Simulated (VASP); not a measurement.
# GaAs (R3m) in VASP: further runs

GaAs is run at these levels: PBEsol; tasks: single point.

Program: VASP 6.6.1. These are calculated values, not measurements. Logs are shortened: lines on timing, memory, paths and dates and some standing lists are left out, and cuts for length are marked.

## (1) The cell of the first run

Symmetry: R3m, No. 160, trigonal system. The conventional cell has a = 3.987 Å, b = 3.987 Å, c = 9.998 Å, α = 90.00°, β = 90.00°, γ = 120.00°. Ga (site symmetry 3m) has 4 As at 2.46 to 2.48 Å within 3.2 Å. As (site symmetry 3m) has 4 Ga at 2.46 to 2.48 Å within 3.2 Å.

## (2) Single point, PBEsol

Contents of INCAR:

```
SYSTEM = GaAs
ALGO = Normal
EDIFF = 1E-6
ENCUT = 500
GGA = PS
GGA_COMPAT = .False.
ISIF = 2
ISMEAR = 0
LASPH = .True.
LCHARG = .False.
LREAL = .False.
LWAVE = .False.
NBANDS = 16
NELM = 120
PREC = Accurate
SIGMA = 0.01
```

Contents of KPOINTS:

```
k-points
0
Gamma
  6 6 6
  0 0 0
```

Contents of POSCAR:

```
GaAs
1.0
    0.0444198923      2.8638987296      2.8638987296
    2.8638987296      0.0444198923      2.8638987296
    2.8638987296      2.8638987296      0.0444198923
Ga As
1 1
Direct
    0.0009930146      0.0009930146      0.0009930146
    0.2490069854      0.2490069854      0.2490069854
```

Potentials or basis: VASP PAW PBE potentials, release 64 (Ga_d, As).

Run with:

```
cat potpaw_PBE.64/Ga_d/POTCAR potpaw_PBE.64/As/POTCAR > POTCAR
mpirun -np 1 vasp_std > vasp.out
```

OUTCAR:

```text
SYSTEM = GaAs
   EDIFF = 1E-6
   ENCUT = 500
   GGA = PS
   ISIF = 2
   ISMEAR = 0
   LASPH = .True.
   LREAL = .False.
   NELM = 120
   PREC = Accurate

 ion  position               nearest neighbor table
   1  0.001  0.001  0.001-   2 2.46   2 2.46   2 2.46   2 2.48
   2  0.249  0.249  0.249-   1 2.46   1 2.46   1 2.46   1 2.48

  LATTYP: Found a trigonal (rhomboedric) cell.
 ALAT       =     4.0504080034
 COS(alpha) =     0.5154482869

  Lattice vectors:

 A1 = (   0.0444198923,   2.8638987296,   2.8638987296)
 A2 = (   2.8638987296,   0.0444198923,   2.8638987296)
 A3 = (   2.8638987296,   2.8638987296,   0.0444198923)

Analysis of symmetry for initial positions (statically):
=====================================================================
 Subroutine PRICEL returns:
 Original cell was already a primitive cell.

 Routine SETGRP: Setting up the symmetry group for a
 trigonal (rhombohedral) supercell.

 Subroutine GETGRP returns: Found  6 space group operations
 (whereof  6 operations were pure point group operations)
 out of a pool of 12 trial point group operations.

The static configuration has the point symmetry C_3v.

Analysis of symmetry for dynamics (positions and initial velocities):
=====================================================================
 Subroutine PRICEL returns:
 Original cell was already a primitive cell.

 Routine SETGRP: Setting up the symmetry group for a
 trigonal (rhombohedral) supercell.

 Subroutine GETGRP returns: Found  6 space group operations
 (whereof  6 operations were pure point group operations)
 out of a pool of 12 trial point group operations.

The dynamic configuration has the point symmetry C_3v.

 Subroutine INISYM returns: Found  6 space group operations
 (whereof  6 operations are pure point group operations),
 and found     1 'primitive' translations

----------------------------------------------------------------------------------------

                                     Primitive cell

  volume of cell :      45.8860

  direct lattice vectors                    reciprocal lattice vectors
     0.044419892  2.863898730  2.863898730    -0.178702434  0.175973042  0.175973042
     2.863898730  0.044419892  2.863898730     0.175973042 -0.178702434  0.175973042
     2.863898730  2.863898730  0.044419892     0.175973042  0.175973042 -0.178702434

  length of vectors
     4.050408003  4.050408003  4.050408003     0.306378170  0.306378170  0.306378170

  position of ions in fractional coordinates (direct lattice)
     0.000993015  0.000993015  0.000993015
     0.249006985  0.249006985  0.249006985

[... 79 lines left out ...]
   NSW    =      0    number of steps for IOM
   IBRION =     -1    ionic relax: 0-MD 1-quasi-New 2-CG
   NFREE  =      0    steps in history (QN), initial steepest desc. (CG)
   ISIF   =      2    stress and relaxation
   ISYM   =      2    0-nonsym 1-usesym 2-fastsym
   POTIM  = 0.5000    time-step for ionic-motion
   TEBEG  =    0.0;   TEEND  =   0.0 temperature during run
   PSTRESS=    0.0 pullay stress
   NELECT =      18.0000    total number of electrons
   NUPDOWN=      -1.0000    fix difference up-down
   EMIN   =  10.00;   EMAX   =-10.00  energy-range for DOS
   EFERMI =   0.00;   METHOD = LEGACY
   ISMEAR =     0;   SIGMA  =   0.01  broadening in eV -4-tet -1-fermi 0-gaus
   EFERMI_NEDOS =   21; number of points for ismear=-14 and -15
   IALGO  =     38    algorithm
   IMIX   =      4    mixing-type and parameters
     AMIX     =   0.40;   BMIX     =  1.00
     AMIX_MAG =   1.60;   BMIX_MAG =  1.00
  volume/ion in A,a.u.               =      22.94       154.83
  Fermi-wavevector in a.u.,A,eV,Ry     =   1.198410  2.264667 19.540515  1.436187
  Thomas-Fermi vector in A             =   2.334300
   LORBIT       =      0    0 simple, 1 ext, 2 COOP (PROOUT), +10 PAW based schemes
   GGA     = PS    functional components
   LHFCALC =     F    Hartree Fock is set to
   AEXX    =    0.0000 exact exchange contribution
   IVDW    =     0    specifies the selected vdW correction
   LEPSILON=     F    determine dielectric tensor
   LRPA    =     F    only Hartree local field effects (RPA)
 non-spin polarized calculation
 Gauss-broadening in eV      SIGMA  =   0.01
  energy-cutoff  :      500.00
  volume of cell :       45.89
 maximum number of plane-waves:      1183
 NGX is ok and might be reduce to    30
   NGX = 15   NGY = 15   NGZ = 15

 number of electron      17.9999995 magnetization

 Free energy of the ion-electron system (eV)
  ---------------------------------------------------
  ext. energy  EPLUGINS =         0.00000000
  ---------------------------------------------------
  free energy    TOTEN  =        -9.05929833 eV

  energy without entropy =       -9.05929833  energy(sigma->0) =       -9.05929833

 E-fermi :   3.8100     XC(G=0):  -9.6999

 val. band max:        3.7303781837   @ k =   0.0000   0.0000   0.0000
 cond. band min:       3.9959450687   @ k =   0.0000   0.0000   0.0000
 fundamental gap:      0.2655668850
 Fermi energy:         3.8100041216

 k-point     1 :       0.0000    0.0000    0.0000
  band No.  band energies     occupation
      1     -11.0907      2.00000
      2     -11.0907      2.00000
      3     -11.0906      2.00000
      4     -11.0147      2.00000
      5     -11.0147      2.00000
      6      -8.9721      2.00000
[... 433 lines left out ...]
      3     -11.0473      2.00000
      4     -11.0290      2.00000
      5     -11.0077      2.00000
      6      -6.4736      2.00000
[... 8 lines left out ...]
     15      15.6923      0.00000
     16      16.8175      0.00000

 [... further k-points ...]

------------------------ aborting loop because EDIFF is reached ----------------------------------------

  FORCE on cell =-STRESS in cart. coord.  units (eV):
  Direction    XX          YY          ZZ          XY          YZ          ZX
  --------------------------------------------------------------------------------------
  -------------------------------------------------------------------------------------
  Total       -0.2072209     -0.2072209     -0.2072209     -0.2419334     -0.2419334     -0.2419334
  in kB       -7.2354207     -7.2354207     -7.2354207     -8.4474599     -8.4474599     -8.4474599
  external PRESSURE =      -7.2354207 kB  Pullay stress =       0.0000000 kB

 VOLUME and BASIS-vectors are now :
 -----------------------------------------------------------------------------
  energy-cutoff  :      500.00
  volume of cell :       45.89
      direct lattice vectors                 reciprocal lattice vectors
     0.044419892  2.863898730  2.863898730    -0.178702434  0.175973042  0.175973042
     2.863898730  0.044419892  2.863898730     0.175973042 -0.178702434  0.175973042
     2.863898730  2.863898730  0.044419892     0.175973042  0.175973042 -0.178702434

 POSITION                                       TOTAL-FORCE (eV/Angst)
 -----------------------------------------------------------------------------------
      0.00573      0.00573      0.00573        -0.002862     -0.002862     -0.002862
      1.43732      1.43732      1.43732         0.002862      0.002862      0.002862
 -----------------------------------------------------------------------------------
    total drift:                                0.000025      0.000025      0.000025

  FREE ENERGIE OF THE ION-ELECTRON SYSTEM (eV)
  ---------------------------------------------------
  free  energy   TOTEN  =        -9.0592983261 eV

  energy  without entropy=       -9.0592983261  energy(sigma->0) =       -9.05929833
```

OSZICAR:

```text
N       E                     dE             d eps       ncg     rms          rms(c)
DAV:   1     0.816286169179E+02    0.81629E+02   -0.87356E+03  1048   0.151E+03
DAV:   2    -0.259473692243E+01   -0.84223E+02   -0.79821E+02  1168   0.308E+02
DAV:   3    -0.915973987390E+01   -0.65650E+01   -0.65444E+01  1240   0.663E+01
DAV:   4    -0.925928263586E+01   -0.99543E-01   -0.99530E-01  1264   0.916E+00
DAV:   5    -0.926063577880E+01   -0.13531E-02   -0.13531E-02  1280   0.949E-01    0.290E+00
DAV:   6    -0.909231841000E+01    0.16832E+00   -0.22860E-01  1576   0.910E+00    0.170E+00
DAV:   7    -0.906083464182E+01    0.31484E-01   -0.59312E-02  1520   0.201E+00    0.535E-01
DAV:   8    -0.905906191968E+01    0.17727E-02   -0.97018E-03  1264   0.111E+00    0.102E-01
DAV:   9    -0.905924092240E+01   -0.17900E-03   -0.71665E-04  1280   0.334E-01    0.433E-02
DAV:  10    -0.905927575266E+01   -0.34830E-04   -0.51930E-05  1440   0.709E-02    0.232E-02
DAV:  11    -0.905929830439E+01   -0.22552E-04   -0.25895E-05  1136   0.514E-02    0.257E-03
DAV:  12    -0.905929832609E+01   -0.21697E-07   -0.94191E-07  1024   0.149E-02
   1 F= -.90592983E+01 E0= -.90592983E+01  d E =-.152218E-31
```

Wall time 48 s (1 thread of Intel Xeon 8259CL, shared host); peak memory 0.15 GiB.

What came out:

```yaml
Free_energy: -9.0593 eV
Pressure: -0.7 GPa
Largest_force: 0.005 eV/Å
Band_gap_on_the_k_mesh: 0.27 eV
```

Forces on the atoms (eV/Å):
```
Ga  -0.003 -0.003 -0.003
As   0.003  0.003  0.003
```

Caveat: semilocal functionals underestimate gaps, and a narrow one can read as zero; the PAW data sets were made with another functional, which shifts forces and pressure a little. A k mesh can miss the band edges.

## (3) Single point, PBEsol

Contents of INCAR:

```
PREC = Accurate
ENCUT = 500
EDIFF = 1E-6
ISMEAR = 0
SIGMA = 0.01
LREAL = False
LASPH = True
NELM = 120
ALGO = Normal
ISIF = 2
LWAVE = False
LCHARG = False
GGA = PS
NBANDS = 16
GGA_COMPAT = False
```

Contents of KPOINTS:

```
Automatic mesh
0
Gamma
  6 6 6
```

POSCAR is that of step 2.

Potentials or basis: VASP PAW PBE potentials, release 64 (Ga_d, As).

Run with:

```
cat potpaw_PBE.64/Ga_d/POTCAR potpaw_PBE.64/As/POTCAR > POTCAR
mpirun -np 1 vasp_std > vasp.out
```

OUTCAR:

```text
PREC = Accurate
   ENCUT = 500
   EDIFF = 1E-6
   ISMEAR = 0
   LREAL = False
   LASPH = True
   NELM = 120
   ISIF = 2
   GGA = PS

 ion  position               nearest neighbor table
   1  0.001  0.001  0.001-   2 2.46   2 2.46   2 2.46   2 2.48
   2  0.249  0.249  0.249-   1 2.46   1 2.46   1 2.46   1 2.48

  LATTYP: Found a trigonal (rhomboedric) cell.
 ALAT       =     4.0504080034
 COS(alpha) =     0.5154482869

  Lattice vectors:

 A1 = (   0.0444198923,   2.8638987296,   2.8638987296)
 A2 = (   2.8638987296,   0.0444198923,   2.8638987296)
 A3 = (   2.8638987296,   2.8638987296,   0.0444198923)

Analysis of symmetry for initial positions (statically):
=====================================================================
 Subroutine PRICEL returns:
 Original cell was already a primitive cell.

 Routine SETGRP: Setting up the symmetry group for a
 trigonal (rhombohedral) supercell.

 Subroutine GETGRP returns: Found  6 space group operations
 (whereof  6 operations were pure point group operations)
 out of a pool of 12 trial point group operations.

[... 161 lines left out ...]
  energy without entropy =       -9.05929833  energy(sigma->0) =       -9.05929833

 E-fermi :   3.8100     XC(G=0):  -9.6999

 val. band max:        3.7303781837   @ k =   0.0000   0.0000   0.0000
 cond. band min:       3.9959450687   @ k =   0.0000   0.0000   0.0000
 fundamental gap:      0.2655668850
 Fermi energy:         3.8100041216

 k-point     1 :       0.0000    0.0000    0.0000
  band No.  band energies     occupation
      1     -11.0907      2.00000
      2     -11.0907      2.00000
      3     -11.0906      2.00000
      4     -11.0147      2.00000
      5     -11.0147      2.00000
      6      -8.9721      2.00000
[... 433 lines left out ...]
      3     -11.0473      2.00000
      4     -11.0290      2.00000
      5     -11.0077      2.00000
      6      -6.4736      2.00000
[... 8 lines left out ...]
     15      15.6923      0.00000
     16      16.8175      0.00000

 [... further k-points ...]

------------------------ aborting loop because EDIFF is reached ----------------------------------------

  FORCE on cell =-STRESS in cart. coord.  units (eV):
  Direction    XX          YY          ZZ          XY          YZ          ZX
  --------------------------------------------------------------------------------------
  -------------------------------------------------------------------------------------
  Total       -0.2072209     -0.2072209     -0.2072209     -0.2419334     -0.2419334     -0.2419334
  in kB       -7.2354207     -7.2354207     -7.2354207     -8.4474599     -8.4474599     -8.4474599
  external PRESSURE =      -7.2354207 kB  Pullay stress =       0.0000000 kB

 VOLUME and BASIS-vectors are now :
 -----------------------------------------------------------------------------
  energy-cutoff  :      500.00
  volume of cell :       45.89
      direct lattice vectors                 reciprocal lattice vectors
     0.044419892  2.863898730  2.863898730    -0.178702434  0.175973042  0.175973042
     2.863898730  0.044419892  2.863898730     0.175973042 -0.178702434  0.175973042
     2.863898730  2.863898730  0.044419892     0.175973042  0.175973042 -0.178702434

 POSITION                                       TOTAL-FORCE (eV/Angst)
 -----------------------------------------------------------------------------------
      0.00573      0.00573      0.00573        -0.002862     -0.002862     -0.002862
      1.43732      1.43732      1.43732         0.002862      0.002862      0.002862
 -----------------------------------------------------------------------------------
    total drift:                                0.000025      0.000025      0.000025

  FREE ENERGIE OF THE ION-ELECTRON SYSTEM (eV)
  ---------------------------------------------------
  free  energy   TOTEN  =        -9.0592983261 eV

  energy  without entropy=       -9.0592983261  energy(sigma->0) =       -9.05929833
```

stdout:

```text
POSCAR found type information on POSCAR GaAs
 POSCAR found :  2 types and       2 ions
 scaLAPACK will be used
 -----------------------------------------------------------------------------
|                                                                             |
|                                                                             |
|     You enforced a specific xc type in the INCAR file but a different       |
|     I HOPE YOU KNOW WHAT YOU ARE DOING!                                     |
|                                                                             |
 -----------------------------------------------------------------------------

 LDA part: xc-table for (Slater+PW92), standard interpolation
 POSCAR, INCAR and KPOINTS ok, starting setup
 FFT: planning ... GRIDC
 FFT: planning ... GRID_SOFT
 FFT: planning ... GRID
 WAVECAR not read
 entering main loop
```

It took 48 s on 1 thread of Intel Xeon 8259CL, shared host; peak memory 0.15 GiB.

What came out:

| Item | Value |
| --- | --- |
| Free energy | -9.0593 eV |
| Pressure | -0.7 GPa |
| Largest force | 0.005 eV/Å |
| Band gap on the k mesh | 0.27 eV |

Forces in eV/Å, atoms in the order of the input:
```
Ga  -0.003 -0.003 -0.003
As   0.003  0.003  0.003
```

Caveat: semilocal functionals underestimate gaps, and a narrow one can read as zero; the PAW data sets were made with another functional, which shifts forces and pressure a little. A k mesh can miss the band edges.
